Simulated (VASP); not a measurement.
# W4N in VASP: relaxation of the atoms with PBE

Aim: the relaxation of the atoms of W4N with PBE.

Program: VASP 6.6.1. These are calculated values, not measurements. Logs are shortened: lines on timing, memory, paths and dates and some standing lists are left out, and cuts for length are marked.

**1. The cell of the first run**

The cell holds a slab with vacuum, 5 atoms: a = 3.184 Å, b = 3.184 Å, c = 20.143 Å, α = 90.00°, β = 90.00°, γ = 90.00°.

**2. Relaxation of the atoms, PBE**

INCAR

```
SYSTEM = W4N
  PREC = Accurate
  ENCUT = 520
  EDIFF = 1E-6
  ISMEAR = 0
  SIGMA = 0.1
  LREAL = .False.
  LASPH = .True.
  NELM = 100
  ALGO = Fast
  ISIF = 2
  LWAVE = .False.
  LCHARG = .False.
  LDIPOL = .True.
  IDIPOL = 3
  DIPOL = 0.5 0.5 0.357
  GGA = PE
  IBRION = 2
  NSW = 36
  EDIFFG = -0.025
```

KPOINTS

```
Automatic mesh
0
Gamma
  8 8 1
  0 0 0
```

POSCAR

```
W4N
1.0
    3.1836991688      0.0000000000      0.0000000000
    0.0000000000      3.1836991688      0.0000000000
    0.0000000000      0.0000000000     20.1425775749
W N
4 1
Selective dynamics
Direct
    0.5000000000      0.5000000000      0.1985843165  F F F
    0.0000000000      0.0000000000      0.2776134069  F F F
    0.5000000000      0.5000000000      0.3599451800  F F F
    0.0000000000      0.0000000000      0.4290700901  F F F
    0.0000000000      0.1250000000      0.5184330325  F F T
```

Potentials or basis: VASP PAW PBE potentials, release 64 (W_sv, N).

On the command line:

```sh
$ cat potpaw_PBE.64/W_sv/POTCAR potpaw_PBE.64/N/POTCAR > POTCAR
$ mpirun -np 1 vasp_std > vasp.out
```

OUTCAR:

```text
SYSTEM = W4N
   PREC = Accurate
   ENCUT = 520
   EDIFF = 1E-6
   ISMEAR = 0
   LREAL = .False.
   LASPH = .True.
   NELM = 100
   ISIF = 2
   GGA = PE
   IBRION = 2
   NSW = 36
   EDIFFG = -0.025

 ion  position               nearest neighbor table
   1  0.500  0.500  0.199-   2 2.76   2 2.76   2 2.76   2 2.76   3 3.25
   2  0.000  0.000  0.278-   1 2.76   1 2.76   1 2.76   1 2.76   3 2.80   3 2.80   3 2.80   3 2.80
                             4 3.05
   3  0.500  0.500  0.360-   4 2.65   4 2.65   4 2.65   4 2.65   2 2.80   2 2.80   2 2.80   2 2.80
                             1 3.25
   4  0.000  0.000  0.429-   5 1.84   3 2.65   3 2.65   3 2.65   3 2.65   2 3.05
   5  0.000  0.125  0.518-   4 1.84

  LATTYP: Found a simple tetragonal cell.
 ALAT       =     3.1836991688
 C/A-ratio  =     6.3267841925

  Lattice vectors:

 A1 = (   3.1836991688,   0.0000000000,   0.0000000000)
 A2 = (   0.0000000000,   3.1836991688,   0.0000000000)
 A3 = (   0.0000000000,   0.0000000000,  20.1425775749)

Analysis of symmetry for initial positions (statically):
=====================================================================
 Subroutine PRICEL returns:
 Original cell was already a primitive cell.

 Routine SETGRP: Setting up the symmetry group for a
 simple tetragonal supercell.

 Subroutine GETGRP returns: Found  2 space group operations
 (whereof  2 operations were pure point group operations)
 out of a pool of 16 trial point group operations.

The static configuration has the point symmetry C_1h.

Analysis of symmetry for dynamics (positions and initial velocities):
=====================================================================
 Subroutine PRICEL returns:
 Original cell was already a primitive cell.

 Routine SETGRP: Setting up the symmetry group for a
 simple tetragonal supercell.

 Subroutine GETGRP returns: Found  2 space group operations
 (whereof  2 operations were pure point group operations)
 out of a pool of 16 trial point group operations.

The dynamic configuration has the point symmetry C_1h.

Analysis of constrained symmetry for selective dynamics:
=====================================================================
 Subroutine PRICEL returns:
 Original cell was already a primitive cell.

 Routine SETGRP: Setting up the symmetry group for a
 simple tetragonal supercell.

 Subroutine GETGRP returns: Found  2 space group operations
 (whereof  2 operations were pure point group operations)
 out of a pool of 16 trial point group operations.

The constrained configuration has the point symmetry C_1h.

 Subroutine INISYM returns: Found  2 space group operations
 (whereof  2 operations are pure point group operations),
 and found     1 'primitive' translations

----------------------------------------------------------------------------------------

                                     Primitive cell

  volume of cell :     204.1640

  direct lattice vectors                    reciprocal lattice vectors
     3.183699169  0.000000000  0.000000000     0.314100029  0.000000000  0.000000000
     0.000000000  3.183699169  0.000000000     0.000000000  0.314100029  0.000000000
     0.000000000  0.000000000 20.142577575     0.000000000  0.000000000  0.049646079

  length of vectors
     3.183699169  3.183699169 20.142577575     0.314100029  0.314100029  0.049646079

  position of ions in fractional coordinates (direct lattice)
     0.500000000  0.500000000  0.198584317
     0.000000000  0.000000000  0.277613407
     0.500000000  0.500000000  0.359945180
     0.000000000  0.000000000  0.429070090
     0.000000000  0.125000000  0.518433032

  ion indices of the primitive-cell ions
   primitive index   ion index
                 1           1
                 2           2
                 3           3
                 4           4
                 5           5

----------------------------------------------------------------------------------------

 KPOINTS: Automatic mesh

Automatic generation of k-mesh.
 Grid dimensions read from file:
 generate k-points for:    8    8    1

 Generating k-lattice:

  Cartesian coordinates                     Fractional coordinates (reciprocal lattice)
     0.039262504  0.000000000  0.000000000     0.125000000  0.000000000  0.000000000
     0.000000000  0.039262504  0.000000000     0.000000000  0.125000000  0.000000000
     0.000000000  0.000000000  0.049646079     0.000000000  0.000000000  1.000000000

  Length of vectors
     0.039262504  0.039262504  0.049646079

  Shift w.r.t. Gamma in fractional coordinates (k-lattice)
     0.000000000  0.000000000  0.000000000

 Subroutine IBZKPT returns following result:
 ===========================================

 Found     25 irreducible k-points:

 Following reciprocal coordinates:
            Coordinates               Weight
  0.000000  0.000000  0.000000      1.000000
  0.125000  0.000000  0.000000      2.000000
  0.000000  0.125000  0.000000      2.000000
  0.250000  0.000000  0.000000      2.000000
  0.000000  0.250000  0.000000      2.000000
  0.375000  0.000000  0.000000      2.000000
[... 16 lines left out ...]
  0.500000  0.375000  0.000000      2.000000
 -0.375000  0.500000  0.000000      2.000000
   k-points           NKPTS =     25   k-points in BZ     NKDIM =     25   number of bands    NBANDS=     36
   number of dos      NEDOS =    301   number of ions     NIONS =      5
   total plane-waves  NPLWV =  86400
   dimension x,y,z NGX =    24 NGY =   24 NGZ =  150
   dimension x,y,z NGXF=    48 NGYF=   48 NGZF=  300
   ions per type =               4   1
   NGX,Y,Z   is equivalent  to a cutoff of  12.53, 12.53, 12.38 a.u.
   NGXF,Y,Z  is equivalent  to a cutoff of  25.06, 25.06, 24.76 a.u.
 SYSTEM =  W4N
   PREC   = accura    normal or accurate (medium, high low for compatibility)
   ISTART =      0    job   : 0-new  1-cont  2-samecut
   ICHARG =      2    charge: 1-file 2-atom 10-const
   ISPIN  =      1    spin polarized calculation?
   LNONCOLLINEAR =      F non collinear calculations
   LSORBIT =      F    spin-orbit coupling
   LASPH  =      T    aspherical Exc in radial PAW
   ENCUT  =  520.0 eV  38.22 Ry    6.18 a.u.   5.92  5.92 37.45*2*pi/ulx,y,z
   NELM   =    100;   NELMIN=  2; NELMDL= -5     # of ELM steps
   EDIFF  = 0.1E-05   stopping-criterion for ELM
   LREAL  =      F    real-space projection
   EDIFFG = -.3E-01   stopping-criterion for IOM
   NSW    =     36    number of steps for IOM
   IBRION =      2    ionic relax: 0-MD 1-quasi-New 2-CG
   NFREE  =      1    steps in history (QN), initial steepest desc. (CG)
   ISIF   =      2    stress and relaxation
   ISYM   =      2    0-nonsym 1-usesym 2-fastsym
   POTIM  = 0.5000    time-step for ionic-motion
   TEBEG  =    0.0;   TEEND  =   0.0 temperature during run
   PSTRESS=    0.0 pullay stress
   NELECT =      61.0000    total number of electrons
   NUPDOWN=      -1.0000    fix difference up-down
   EMIN   =  10.00;   EMAX   =-10.00  energy-range for DOS
   EFERMI =   0.00;   METHOD = LEGACY
   ISMEAR =     0;   SIGMA  =   0.10  broadening in eV -4-tet -1-fermi 0-gaus
   EFERMI_NEDOS =   21; number of points for ismear=-14 and -15
   IALGO  =     68    algorithm
   IMIX   =      4    mixing-type and parameters
     AMIX     =   0.40;   BMIX     =  1.00
     AMIX_MAG =   1.60;   BMIX_MAG =  1.00
  volume/ion in A,a.u.               =      40.83       275.55
  Fermi-wavevector in a.u.,A,eV,Ry     =   1.094439  2.068191 16.297028  1.197798
  Thomas-Fermi vector in A             =   2.230744
   LORBIT       =      0    0 simple, 1 ext, 2 COOP (PROOUT), +10 PAW based schemes
   GGA     = PE    functional components
   LHFCALC =     F    Hartree Fock is set to
   AEXX    =    0.0000 exact exchange contribution
   IVDW    =     0    specifies the selected vdW correction
   LEPSILON=     F    determine dielectric tensor
   LRPA    =     F    only Hartree local field effects (RPA)
 conjugate gradient relaxation of ions
 non-spin polarized calculation
 RMM-DIIS sequential band-by-band and
 Gauss-broadening in eV      SIGMA  =   0.10
  energy-cutoff  :      520.00
  volume of cell :      204.16
 maximum number of plane-waves:      5576
   NGX = 11   NGY = 11   NGZ = 75

 dipolmoment           0.000000      0.000000     -0.458318 electrons x Angstroem

--------------------------------------- Ionic step        1  -------------------------------------------

 number of electron      60.9999991 magnetization

 Free energy of the ion-electron system (eV)
  ---------------------------------------------------
  ext. energy  EPLUGINS =         0.00000000
  ---------------------------------------------------
  free energy    TOTEN  =       -53.76822750 eV

  energy without entropy =      -53.73505071  energy(sigma->0) =      -53.75163911

------------------------ aborting loop because EDIFF is reached ----------------------------------------

  FORCE on cell =-STRESS in cart. coord.  units (eV):
  Direction    XX          YY          ZZ          XY          YZ          ZX
  --------------------------------------------------------------------------------------
  -------------------------------------------------------------------------------------
  Total       -2.6620133     -3.3284864     -3.7849748      0.0000000     -0.4268218      0.0000000
  in kB      -20.8901572    -26.1203073    -29.7026012      0.0000000     -3.3494853      0.0000000
  external PRESSURE =     -25.5710219 kB  Pullay stress =       0.0000000 kB
[... 63 lines left out ...]
  energy  without entropy=      -53.8467842982  energy(sigma->0) =      -53.86234649

--------------------------------------- Ionic step        3  -------------------------------------------

 number of electron      60.9999990 magnetization

 dipolmoment           0.000000      0.000000      0.236515 electrons x Angstroem

 Free energy of the ion-electron system (eV)
  ---------------------------------------------------
  ext. energy  EPLUGINS =         0.00000000
  ---------------------------------------------------
  free energy    TOTEN  =       -53.89212745 eV

  energy without entropy =      -53.86057450  energy(sigma->0) =      -53.87635098

 E-fermi :  -0.4765     XC(G=0):  -5.8162

 val. band max:       -0.4908014787   @ k =   0.2500   0.1250   0.0000
 cond. band min:      -0.4474708150   @ k =   0.5000   0.5000   0.0000
 fundamental gap:      0.0433306637
 Fermi energy:        -0.4764623864

 k-point     1 :       0.0000    0.0000    0.0000
  band No.  band energies     occupation
      1     -74.4027      2.00000
      2     -74.2966      2.00000
      3     -74.0997      2.00000
      4     -73.5183      2.00000
      5     -38.8400      2.00000
      6     -38.6947      2.00000
[... 925 lines left out ...]
     35       2.2264      0.00000
     36       2.9231      0.00000

 [... further k-points ...]

------------------------ aborting loop because EDIFF is reached ----------------------------------------

 vacuum level on the upper side and lower side of the slab       (xc-potential included)         2.047        -2.245

  FORCE on cell =-STRESS in cart. coord.  units (eV):
  Direction    XX          YY          ZZ          XY          YZ          ZX
  --------------------------------------------------------------------------------------
  -------------------------------------------------------------------------------------
  Total       -2.0858802     -2.5959404      1.0562374      0.0000000      0.4444289      0.0000000
  in kB      -16.3689514    -20.3716503      8.2888259      0.0000000      3.4876571      0.0000000
  external PRESSURE =      -9.4839253 kB  Pullay stress =       0.0000000 kB

 VOLUME and BASIS-vectors are now :
 -----------------------------------------------------------------------------
  energy-cutoff  :      520.00
  volume of cell :      204.16
      direct lattice vectors                 reciprocal lattice vectors
     3.183699169  0.000000000  0.000000000     0.314100029  0.000000000  0.000000000
     0.000000000  3.183699169  0.000000000     0.000000000  0.314100029  0.000000000
     0.000000000  0.000000000 20.142577575     0.000000000  0.000000000  0.049646079
[... 11 lines left out ...]
  FREE ENERGIE OF THE ION-ELECTRON SYSTEM (eV)
  ---------------------------------------------------
  free  energy   TOTEN  =       -53.8921274485 eV

  energy  without entropy=      -53.8605745042  energy(sigma->0) =      -53.87635098

 reached required accuracy - stopping structural energy minimisation

 vacuum level on the upper side and lower side of the slab         7.857         3.468
```

Wall time 25 min (1 thread of Oxide Virtual Turin-like, shared host); peak memory 0.34 GiB.

What came out:

```
Free energy               : -53.8921 eV
Energy gained by relaxing : 24.8 meV/atom
Ionic steps               : 3
Band gap on the k mesh    : zero (an odd number of electrons rules out a gap without spin polarisation)
```

The path:
```tsv
step	energy change (eV)	largest force on free atoms (eV/Å)	pressure (GPa)
1	0.0000	2.4868	-2.56
2	-0.1097	1.0397	-0.34
3	-0.1239	0.0084	-0.95
```

Final structure:
```
W N
1.0
     3.18370    0.00000    0.00000
     0.00000    3.18370    0.00000
     0.00000    0.00000   20.14258
W N
4 1
Cartesian
  1.5918 1.5918 4.0000
  0.0000 0.0000 5.5918
  1.5918 1.5918 7.2502
  0.0000 0.0000 8.6426
  0.0000 0.3980 10.3510
```

Levels at points of the mesh, in eV from the Fermi level:
| k point | band 28 | band 29 | band 30 | band 31 | band 32 | band 33 |
| --- | --- | --- | --- | --- | --- | --- |
| (0.00, 0.00, 0.00) | -0.67 | -0.53 | -0.38 | -0.19 | 0.42 | 0.46 |
| (0.50, 0.00, 0.00) | -0.80 | -0.60 | 0.10 | 0.54 | 0.77 | 0.80 |
| (0.00, 0.50, 0.00) | -0.96 | -0.59 | 0.15 | 0.52 | 0.69 | 0.81 |
| (0.50, 0.50, 0.00) | -0.91 | -0.12 | 0.03 | 1.96 | 2.12 | 2.12 |

Caveat: spin-orbit coupling is left out, which moves the levels of the heavy elements.

The gap in the log of VASP goes by the Fermi energy; the results here count the filled bands.